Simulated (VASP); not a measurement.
Set up this calculation in VASP 6.6.1, as the native input.

```
Task                   : single point
Functional             : PBEsol
Potentials or basis    : VASP PAW PBE potentials, release 64 (Fe)
Cutoff                 : 520 eV
k mesh                 : 24 × 24 × 24
Occupations            : gaussian, width 0.15 eV
Spin                   : collinear spin, ferromagnetic start
Starting moments       : [2.64] μB
Dipole correction      : no
Further INCAR settings : ALGO = Fast; EDIFF = 1e-07; NBANDS = 14
```

The structure of Fe lies in POSCAR:

```
Fe
1.0
   -1.5541200000      1.5541200000      1.5541200000
    1.5541200000     -1.5541200000      1.5541200000
    1.5541200000      1.5541200000     -1.5541200000
Fe
1
Direct
    0.0000000000      0.0000000000      0.0000000000
```

This cell differs from its parent crystal: strain +0.080 along x and y, +0.080 along z.

These files were run (other wordings do the same):

INCAR

```
SYSTEM = Fe
ALGO = Fast
EDIFF = 1E-7
ENCUT = 520
GGA = PS
ISIF = 2
ISMEAR = 0
ISPIN = 2
LASPH = .True.
LCHARG = .True.
LELF = .True.
LMAXMIX = 4
LORBIT = 11
LREAL = .False.
LVHAR = .True.
LWAVE = .False.
MAGMOM = 2.64
NBANDS = 14
NELM = 150
PREC = Accurate
SIGMA = 0.15
```

KPOINTS

```
k-points
0
Gamma
  24 24 24
  0 0 0
```

Potentials or basis: VASP PAW PBE potentials, release 64 (Fe).

Command:

```bash
$ cat potpaw_PBE.64/Fe/POTCAR > POTCAR
$ mpirun -np 1 vasp_std > vasp.out
```

It gave:

```
Pressure                                              : -30.1 GPa
Net moment                                            : 2.72 μB per cell
Site moments                                          : Fe +2.77 μB
Valence electrons inside the program's atomic spheres : Fe 6.82
```

Caveat: the cell differs from its parent crystal (strain +0.080 along x and y, +0.080 along z); the cell stands under tension; the PAW data sets were made with another functional, which shifts forces and pressure a little.

Wall time 2.2 min on 1 thread of Intel(R) Xeon(R) Platinum 8259CL CPU @ 2.50GHz (Skylake/Cascade Lake), on a shared host, peak memory 0.24 GiB.
